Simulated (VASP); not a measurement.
Crystal: ZnBr2.

```
Zn Br
1.0
     0.00000    3.34598    3.34598
     3.34598    0.00000    3.34598
     3.34598    3.34598    0.00000
Zn Br
1 2
Cartesian
  0.0000 0.0000 0.0000
  1.6730 1.6730 1.6730
  5.0190 5.0190 5.0190
```

Base run:

```yaml
Program: VASP 6.6.1
Functional: PBE-based screened hybrid with 100 % exact exchange
Potentials_or_basis: VASP PAW PBE potentials, release 64 (Zn, Br)
Cutoff: 400 eV
k_mesh: 4 × 4 × 4
Occupations: fermi-dirac, width 0.02 eV
Spin: no spin polarisation
```

Its results: band gap on the k mesh 6.14 eV (least direct gap 7.03 eV); pressure -3.4 GPa.

Question: The run is repeated on the same cell with these changes: functional from PBE-based screened hybrid with 100 % exact exchange to PBE-based screened hybrid with 35 % exact exchange; share of exact exchange from 1 to 0.35. What comes out?

Answer: Band gap on the k mesh 1.60 eV (least direct gap 2.87 eV); pressure -0.9 GPa.

Caveats: the structure was generated, so it needn't be the stable form of ZnBr2; the PAW data sets were made with another functional, which shifts forces and pressure a little; the cell stands under tension (at least some runs).

A k mesh can miss the band edges.

Run times: two timed runs behind this (inputs of 3 atoms) needed 13 min of wall time each, on one MPI rank of Intel Xeon 8481C. Launch command: `mpirun -np 1 vasp_std > vasp.out`. The hosts were shared with other jobs.
